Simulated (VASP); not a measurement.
# Bi (R-3m) in VASP: settings compared

Bi is run at these levels: PBE, r2SCAN; tasks: electric field gradients.

Program: VASP 6.6.1. These are calculated values, not measurements. Logs are shortened: lines on timing, memory, paths and dates and some standing lists are left out, and cuts for length are marked.

### Step 1. The cell of the first run

Symmetry: R-3m, No. 166, trigonal system. The conventional cell has a = 4.546 Å, b = 4.546 Å, c = 11.862 Å, α = 90.00°, β = 90.00°, γ = 120.00°. Within 4.0 Å of Bi (site symmetry 3m) lie 6 Bi at 3.07 to 3.53 Å.

### Step 2. Electric field gradients, PBE

The input, INCAR:

```
SYSTEM = Bi
PREC = Accurate ; ENCUT = 520
EDIFF = 1E-8 ; ISMEAR = -1
SIGMA = 0.03 ; LREAL = .False.
LASPH = .True. ; NELM = 100
ALGO = Normal ; ISIF = 2
LWAVE = .False. ; LCHARG = .False.
GGA = PE ; LEFG = .True.
NBANDS = 22
```

The input, KPOINTS:

```
Automatic mesh
0
Gamma
  11 11 11
  0 0 0
```

The input, POSCAR:

```
Bi
1.0
    2.2729996784      1.3123169762      3.9540000000
   -2.2729996784      1.3123169762      3.9540000000
    0.0000000000     -2.6246339523      3.9540000000
Bi
2
Direct
    0.2338900000      0.2338900000      0.2338900000
    0.7661100000      0.7661100000      0.7661100000
```

Potentials or basis: VASP PAW PBE potentials, release 64 (Bi_d).

On the command line:

```sh
$ cat potpaw_PBE.64/Bi_d/POTCAR > POTCAR
$ mpirun -np 1 vasp_std > vasp.out
```

OUTCAR:

```text
SYSTEM = Bi
   PREC = Accurate
   ENCUT = 520
   EDIFF = 1E-8
   ISMEAR = -1
   LREAL = .False.
   LASPH = .True.
   NELM = 100
   ISIF = 2
   GGA = PE

 ion  position               nearest neighbor table
   1  0.234  0.234  0.234-   2 3.07   2 3.07   2 3.07   2 3.53   2 3.53   2 3.53
   2  0.766  0.766  0.766-   1 3.07   1 3.07   1 3.07   1 3.53   1 3.53   1 3.53

  LATTYP: Found a trigonal (rhomboedric) cell.
 ALAT       =     4.7458212550
 COS(alpha) =     0.5412184017

  Lattice vectors:

 A1 = (   2.2729996784,   1.3123169762,   3.9540000000)
 A2 = (  -2.2729996784,   1.3123169762,   3.9540000000)
 A3 = (   0.0000000000,  -2.6246339523,   3.9540000000)

Analysis of symmetry for initial positions (statically):
=====================================================================
 Subroutine PRICEL returns:
 Original cell was already a primitive cell.

 Routine SETGRP: Setting up the symmetry group for a
 trigonal (rhombohedral) supercell.

 Subroutine GETGRP returns: Found 12 space group operations
 (whereof 12 operations were pure point group operations)
 out of a pool of 12 trial point group operations.

The static configuration has the point symmetry D_3d.

Analysis of symmetry for dynamics (positions and initial velocities):
=====================================================================
 Subroutine PRICEL returns:
 Original cell was already a primitive cell.

 Routine SETGRP: Setting up the symmetry group for a
 trigonal (rhombohedral) supercell.

 Subroutine GETGRP returns: Found 12 space group operations
 (whereof 12 operations were pure point group operations)
 out of a pool of 12 trial point group operations.

The dynamic configuration has the point symmetry D_3d.

 Subroutine INISYM returns: Found 12 space group operations
 (whereof 12 operations are pure point group operations),
 and found     1 'primitive' translations

----------------------------------------------------------------------------------------

                                     Primitive cell

  volume of cell :      70.7662

  direct lattice vectors                    reciprocal lattice vectors
     2.272999678  1.312316976  3.954000000     0.219973634  0.127001837  0.084302816
    -2.272999678  1.312316976  3.954000000    -0.219973634  0.127001837  0.084302816
     0.000000000 -2.624633952  3.954000000     0.000000000 -0.254003674  0.084302816

  length of vectors
     4.745821255  4.745821255  4.745821255     0.267628158  0.267628158  0.267628158

  position of ions in fractional coordinates (direct lattice)
     0.233890000  0.233890000  0.233890000
     0.766110000  0.766110000  0.766110000

  ion indices of the primitive-cell ions
   primitive index   ion index
                 1           1
                 2           2

----------------------------------------------------------------------------------------

 KPOINTS: Automatic mesh

Automatic generation of k-mesh.
 Grid dimensions read from file:
 generate k-points for:   11   11   11

 Generating k-lattice:

  Cartesian coordinates                     Fractional coordinates (reciprocal lattice)
     0.019997603  0.011545622  0.007663892     0.090909091  0.000000000  0.000000000
    -0.019997603  0.011545622  0.007663892     0.000000000  0.090909091  0.000000000
     0.000000000 -0.023091243  0.007663892     0.000000000  0.000000000  0.090909091

  Length of vectors
     0.024329833  0.024329833  0.024329833

  Shift w.r.t. Gamma in fractional coordinates (k-lattice)
     0.000000000  0.000000000  0.000000000

 Subroutine IBZKPT returns following result:
 ===========================================

 Found    146 irreducible k-points:

 Following reciprocal coordinates:
            Coordinates               Weight
  0.000000  0.000000  0.000000      1.000000
  0.090909 -0.000000 -0.000000      6.000000
  0.181818  0.000000 -0.000000      6.000000
  0.272727 -0.000000  0.000000      6.000000
  0.363636  0.000000 -0.000000      6.000000
  0.454545  0.000000 -0.000000      6.000000
[... 16 lines left out ...]
 -0.272727  0.181818  0.000000     12.000000
 -0.181818  0.181818  0.000000      6.000000
 [... further k-points ...]
   k-points           NKPTS =    146   k-points in BZ     NKDIM =    146   number of bands    NBANDS=     22
   number of dos      NEDOS =    301   number of ions     NIONS =      2
   total plane-waves  NPLWV =  46656
   dimension x,y,z NGX =    36 NGY =   36 NGZ =   36
   dimension x,y,z NGXF=    72 NGYF=   72 NGZF=   72
   ions per type =               2
   NGX,Y,Z   is equivalent  to a cutoff of  12.61, 12.61, 12.61 a.u.
   NGXF,Y,Z  is equivalent  to a cutoff of  25.22, 25.22, 25.22 a.u.
 SYSTEM =  Bi
   PREC   = accura    normal or accurate (medium, high low for compatibility)
   ISTART =      0    job   : 0-new  1-cont  2-samecut
   ICHARG =      2    charge: 1-file 2-atom 10-const
   ISPIN  =      1    spin polarized calculation?
   LNONCOLLINEAR =      F non collinear calculations
   LSORBIT =      F    spin-orbit coupling
   LASPH  =      T    aspherical Exc in radial PAW
   ENCUT  =  520.0 eV  38.22 Ry    6.18 a.u.   8.82  8.82  8.82*2*pi/ulx,y,z
   NELM   =    100;   NELMIN=  2; NELMDL= -5     # of ELM steps
   EDIFF  = 0.1E-07   stopping-criterion for ELM
   LREAL  =      F    real-space projection
   EDIFFG = 0.1E-06   stopping-criterion for IOM
   NSW    =      0    number of steps for IOM
   IBRION =     -1    ionic relax: 0-MD 1-quasi-New 2-CG
   NFREE  =      0    steps in history (QN), initial steepest desc. (CG)
   ISIF   =      2    stress and relaxation
   ISYM   =      2    0-nonsym 1-usesym 2-fastsym
   POTIM  = 0.5000    time-step for ionic-motion
   TEBEG  =    0.0;   TEEND  =   0.0 temperature during run
   PSTRESS=    0.0 pullay stress
   NELECT =      30.0000    total number of electrons
   NUPDOWN=      -1.0000    fix difference up-down
   EMIN   =  10.00;   EMAX   =-10.00  energy-range for DOS
   EFERMI =   0.00;   METHOD = LEGACY
   ISMEAR =    -1;   SIGMA  =   0.03  broadening in eV -4-tet -1-fermi 0-gaus
   EFERMI_NEDOS =   21; number of points for ismear=-14 and -15
   IALGO  =     38    algorithm
   IMIX   =      4    mixing-type and parameters
     AMIX     =   0.40;   BMIX     =  1.00
     AMIX_MAG =   1.60;   BMIX_MAG =  1.00
  volume/ion in A,a.u.               =      35.38       238.78
  Fermi-wavevector in a.u.,A,eV,Ry     =   1.229815  2.324014 20.578074  1.512446
  Thomas-Fermi vector in A             =   2.364688
   LORBIT       =      0    0 simple, 1 ext, 2 COOP (PROOUT), +10 PAW based schemes
   GGA     = PE    functional components
   LHFCALC =     F    Hartree Fock is set to
   AEXX    =    0.0000 exact exchange contribution
   IVDW    =     0    specifies the selected vdW correction
   LEPSILON=     F    determine dielectric tensor
   LRPA    =     F    only Hartree local field effects (RPA)
 non-spin polarized calculation
  energy-cutoff  :      520.00
  volume of cell :       70.77
 maximum number of plane-waves:      1940
   NGX = 17   NGY = 17   NGZ = 17

 number of electron      30.0000004 magnetization

 Free energy of the ion-electron system (eV)
  ---------------------------------------------------
  ext. energy  EPLUGINS =         0.00000000
  ---------------------------------------------------
  free energy    TOTEN  =        -7.76048100 eV

  energy without entropy =       -7.75986230  energy(sigma->0) =       -7.76017165

 E-fermi :   6.2516     XC(G=0):  -9.5032

 val. band max:        6.2398513003   @ k =   0.3636   0.1818   0.1818
 cond. band min:       6.4138883991   @ k =   0.4545   0.0909   0.0909
 fundamental gap:      0.1740370988
 Fermi energy:         6.2515687848

 k-point     1 :       0.0000    0.0000    0.0000
  band No.  band energies     occupation
      1     -16.6470      2.00000
      2     -16.6470      2.00000
      3     -16.4983      2.00000
      4     -16.4983      2.00000
      5     -16.4817      2.00000
      6     -16.3163      2.00000
[... 14 lines left out ...]
     21      12.0694      0.00000
     22      12.3509      0.00000

 k-point     2 :       0.0909   -0.0000   -0.0000
  band No.  band energies     occupation
      1     -16.6412      2.00000
      2     -16.6395      2.00000
      3     -16.4957      2.00000
      4     -16.4938      2.00000
      5     -16.4778      2.00000
      6     -16.3200      2.00000
[... 542 lines left out ...]
 k-point    24 :      -0.1818    0.1818    0.0000
  band No.  band energies     occupation
      1     -16.6165      2.00000
      2     -16.5474      2.00000
      3     -16.4768      2.00000
      4     -16.4664      2.00000
      5     -16.4232      2.00000
      6     -16.3773      2.00000
[... 14 lines left out ...]
     21      14.2373      0.00000
     22      14.7040      0.00000

 [... further k-points ...]

------------------------ aborting loop because EDIFF is reached ----------------------------------------

  FORCE on cell =-STRESS in cart. coord.  units (eV):
  Direction    XX          YY          ZZ          XY          YZ          ZX
  --------------------------------------------------------------------------------------
  -------------------------------------------------------------------------------------
  Total        0.7423246      0.7423246      0.7936490      0.0000000      0.0000000      0.0000000
  in kB       16.8065427     16.8065427     17.9685487      0.0000000      0.0000000      0.0000000
  external PRESSURE =      17.1938780 kB  Pullay stress =       0.0000000 kB

 VOLUME and BASIS-vectors are now :
 -----------------------------------------------------------------------------
  energy-cutoff  :      520.00
  volume of cell :       70.77
      direct lattice vectors                 reciprocal lattice vectors
     2.272999678  1.312316976  3.954000000     0.219973634  0.127001837  0.084302816
    -2.272999678  1.312316976  3.954000000    -0.219973634  0.127001837  0.084302816
     0.000000000 -2.624633952  3.954000000     0.000000000 -0.254003674  0.084302816

 POSITION                                       TOTAL-FORCE (eV/Angst)
 -----------------------------------------------------------------------------------
      0.00000      0.00000      2.77440         0.000000      0.000000      0.198121
      0.00000      0.00000      9.08760         0.000000     -0.000000     -0.198121
 -----------------------------------------------------------------------------------
    total drift:                                0.000000     -0.000000      0.000000

  FREE ENERGIE OF THE ION-ELECTRON SYSTEM (eV)
  ---------------------------------------------------
  free  energy   TOTEN  =        -7.7604809995 eV

  energy  without entropy=       -7.7598622996  energy(sigma->0) =       -7.76017165

 Electric field gradients (V/A^2)
---------------------------------------------------------------------
 ion       V_xx      V_yy      V_zz      V_xy      V_xz      V_yz
---------------------------------------------------------------------
   1      17.115    17.115   -34.231    -0.000    -0.000    -0.000
   2      17.115    17.115   -34.231    -0.000    -0.000    -0.000
---------------------------------------------------------------------

 Electric field gradients after diagonalization (V/A^2)
 (convention: |V_zz| > |V_xx| > |V_yy|)
----------------------------------------------------------------------
 ion       V_xx      V_yy      V_zz     asymmetry (V_yy - V_xx)/ V_zz
----------------------------------------------------------------------
   1      17.115    17.115   -34.231       0.000
   2      17.115    17.115   -34.231       0.000
----------------------------------------------------------------------

           NMR quadrupolar parameters

 Cq : quadrupolar parameter    Cq=e*Q*V_zz/h
 eta: asymmetry parameters     (V_yy - V_xx)/ V_zz
 Q  : nuclear electric quadrupole moment in mb (millibarn)
----------------------------------------------------------------------
 ion       Cq(MHz)       eta       Q (mb)
----------------------------------------------------------------------
   1      -0.083       0.000       1.000
   2      -0.083       0.000       1.000
----------------------------------------------------------------------
```

It took 3.1 min on 1 thread of Intel Xeon Platinum 8488C (Sapphire Rapids), shared host; peak memory 0.32 GiB.

Results:

```
Free energy                             : -7.7605 eV
Pressure                                : 1.7 GPa
Largest force                           : 0.198 eV/Å
Band gap on the k mesh                  : zero (bands 15 and 16 overlap by 0.05 eV)
Largest electric field gradient by atom : Bi -34.2 V/Å²
```

Forces on the atoms (eV/Å):
```
Bi   0.000  0.000  0.198
Bi   0.000  0.000 -0.198
```

Stress tensor (GPa, compression positive):
```
1.68 0.00 0.00
0.00 1.68 0.00
0.00 0.00 1.80
```

Levels at points of the mesh, in eV from the Fermi level:
```tsv
k point	band 11	band 12	band 13	band 14	band 15	band 16	band 17	band 18	band 19	band 20
(0.00, 0.00, 0.00)	-13.04	-7.45	-1.44	-1.18	-1.18	2.50	2.98	2.98	5.69	5.82
```

Electric field gradients, principal values (V/Å²):
| atom | least | middle | greatest (by size) |
| --- | --- | --- | --- |
| 1 Bi | 17.115 | 17.115 | -34.231 |
| 2 Bi | 17.115 | 17.115 | -34.231 |

Caveat: without QUAD_EFG the Cq values of the log hold for a quadrupole moment of 1 mb, not for the nuclei; spin-orbit coupling is left out, which moves the levels of the heavy elements.

### Step 3. Electric field gradients, PBE

The input, INCAR:

```
PREC = Accurate ; ENCUT = 520
EDIFF = 1E-8 ; ISMEAR = -1
SIGMA = 0.03 ; LREAL = F
LASPH = T ; NELM = 80
ALGO = Normal ; ISIF = 2
LWAVE = F ; LCHARG = F
GGA = PE ; LEFG = T
NBANDS = 22
```

The input, KPOINTS:

```
Automatic mesh
0
Gamma
  11 11 11
```

POSCAR is that of step 2.

Potentials or basis: VASP PAW PBE potentials, release 64 (Bi_d).

On the command line:

```sh
$ cat potpaw_PBE.64/Bi_d/POTCAR > POTCAR
$ mpirun -np 1 vasp_std > vasp.out
```

OUTCAR:

```text
PREC = Accurate
   ENCUT = 520
   EDIFF = 1E-8
   ISMEAR = -1
   LREAL = F
   LASPH = T
   NELM = 80
   ISIF = 2
   GGA = PE

 ion  position               nearest neighbor table
   1  0.234  0.234  0.234-   2 3.07   2 3.07   2 3.07   2 3.53   2 3.53   2 3.53
   2  0.766  0.766  0.766-   1 3.07   1 3.07   1 3.07   1 3.53   1 3.53   1 3.53

  LATTYP: Found a trigonal (rhomboedric) cell.
 ALAT       =     4.7458212550
 COS(alpha) =     0.5412184017

  Lattice vectors:

 A1 = (   2.2729996784,   1.3123169762,   3.9540000000)
 A2 = (  -2.2729996784,   1.3123169762,   3.9540000000)
 A3 = (   0.0000000000,  -2.6246339523,   3.9540000000)

Analysis of symmetry for initial positions (statically):
=====================================================================
 Subroutine PRICEL returns:
 Original cell was already a primitive cell.

 Routine SETGRP: Setting up the symmetry group for a
 trigonal (rhombohedral) supercell.

[... 787 lines left out ...]
  volume of cell :       70.77
      direct lattice vectors                 reciprocal lattice vectors
     2.272999678  1.312316976  3.954000000     0.219973634  0.127001837  0.084302816
    -2.272999678  1.312316976  3.954000000    -0.219973634  0.127001837  0.084302816
     0.000000000 -2.624633952  3.954000000     0.000000000 -0.254003674  0.084302816

 POSITION                                       TOTAL-FORCE (eV/Angst)
 -----------------------------------------------------------------------------------
      0.00000      0.00000      2.77440         0.000000      0.000000      0.198121
      0.00000      0.00000      9.08760         0.000000     -0.000000     -0.198121
 -----------------------------------------------------------------------------------
    total drift:                                0.000000     -0.000000      0.000000

  FREE ENERGIE OF THE ION-ELECTRON SYSTEM (eV)
  ---------------------------------------------------
  free  energy   TOTEN  =        -7.7604809995 eV

  energy  without entropy=       -7.7598622996  energy(sigma->0) =       -7.76017165

 Electric field gradients (V/A^2)
---------------------------------------------------------------------
 ion       V_xx      V_yy      V_zz      V_xy      V_xz      V_yz
---------------------------------------------------------------------
   1      17.115    17.115   -34.231    -0.000    -0.000    -0.000
   2      17.115    17.115   -34.231    -0.000    -0.000    -0.000
---------------------------------------------------------------------

 Electric field gradients after diagonalization (V/A^2)
 (convention: |V_zz| > |V_xx| > |V_yy|)
----------------------------------------------------------------------
 ion       V_xx      V_yy      V_zz     asymmetry (V_yy - V_xx)/ V_zz
----------------------------------------------------------------------
   1      17.115    17.115   -34.231       0.000
   2      17.115    17.115   -34.231       0.000
----------------------------------------------------------------------

           NMR quadrupolar parameters

 Cq : quadrupolar parameter    Cq=e*Q*V_zz/h
 eta: asymmetry parameters     (V_yy - V_xx)/ V_zz
 Q  : nuclear electric quadrupole moment in mb (millibarn)
----------------------------------------------------------------------
 ion       Cq(MHz)       eta       Q (mb)
----------------------------------------------------------------------
   1      -0.083       0.000       1.000
   2      -0.083       0.000       1.000
----------------------------------------------------------------------
```

Wall time 3.4 min (1 thread of Intel Xeon Platinum 8488C (Sapphire Rapids), shared host); peak memory 0.32 GiB.

What came out:

* Free energy: -7.7605 eV
* Pressure: 1.7 GPa
* Largest force: 0.198 eV/Å
* Band gap on the k mesh: zero (bands 15 and 16 overlap by 0.05 eV)
* Largest electric field gradient by atom: Bi -34.2 V/Å²

Forces on the atoms (eV/Å):
```
Bi   0.000  0.000  0.198
Bi   0.000  0.000 -0.198
```

Levels at points of the mesh, in eV from the Fermi level:
| k point | band 12 | band 13 | band 14 | band 15 | band 16 | band 17 | band 18 | band 19 |
| --- | --- | --- | --- | --- | --- | --- | --- | --- |
| (0.00, 0.00, 0.00) | -7.45 | -1.44 | -1.18 | -1.18 | 2.50 | 2.98 | 2.98 | 5.69 |

Electric field gradients, principal values (V/Å²):
```
atom   least  middle  greatest (by size)
1 Bi  17.115  17.115             -34.231
2 Bi  17.115  17.115             -34.231
```

Caveat: without QUAD_EFG the Cq values of the log hold for a quadrupole moment of 1 mb, not for the nuclei; spin-orbit coupling is left out, which moves the levels of the heavy elements.

[end of part 1 of 2]

The gap in the log of VASP goes by the Fermi energy; the results here count the filled bands.